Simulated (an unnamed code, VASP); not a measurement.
**Hf in VASP and in the unnamed code**

```
CELL_PARAMETERS angstrom
-1.85013 1.85013 1.75988
1.85013 -1.85013 1.75988
1.85013 1.85013 -1.75988
ATOMIC_POSITIONS crystal
Hf 0.00000 0.00000 0.00000
```

Change from the starting cell: strain +0.025 along x and y, -0.025 along z, atoms carried along.

Alike in both runs: task single point; functional r2SCAN; k mesh 18 × 18 × 18; occupations gaussian, width 0.15 eV; no spin polarisation.

```csv
,VASP,unnamed code
version,VASP 6.6.1,unnamed code
potentials or method,"VASP PAW PBE potentials, release 64 (Hf_pv)","scalar-relativistic, plane waves, PAW"
plane-wave cutoff (eV),520,500
valence electrons in the cell,10,26
```

|  | VASP | unnamed code | unnamed code less VASP |
| --- | --- | --- | --- |
| gap on the k mesh at the Fermi level (eV) | none | none | - |
| pressure (GPa) | -7.7 | -7.3 | +0.48 |
| traceless stress, the component that is largest in VASP (GPa) | -2.10 | -2.10 | +0.003 |

VASP's potentials were made for PBE, not for r2SCAN. A gap of «none» marks a metal or a gap that the smearing closes. VASP's potentials hold 10 valence electrons a cell and the unnamed code's 26, so a difference there can come from the potentials and not from the codes.

Spin-orbit coupling is off throughout.

Run times:

|  | VASP | unnamed code |
| --- | --- | --- |
| wall time | not given | 26 s |
| run on | 1 core | 1 thread |
| processor | Intel Xeon Platinum 8259CL (Skylake/Cascade Lake) | Arm Neoverse V1 |
| launch command | `mpirun -np 1 vasp_std > vasp.out` | `dft run input.yaml --threads 1 --pin off --max-ram 2560MiB --backend cpu --events-out ev --progress --plain --runs-dir out` |

Each time is that of a single run on a shared host, so it is rough. A time includes anything else that the run computed. The unnamed code was a development build. These times show the scale of the cost.
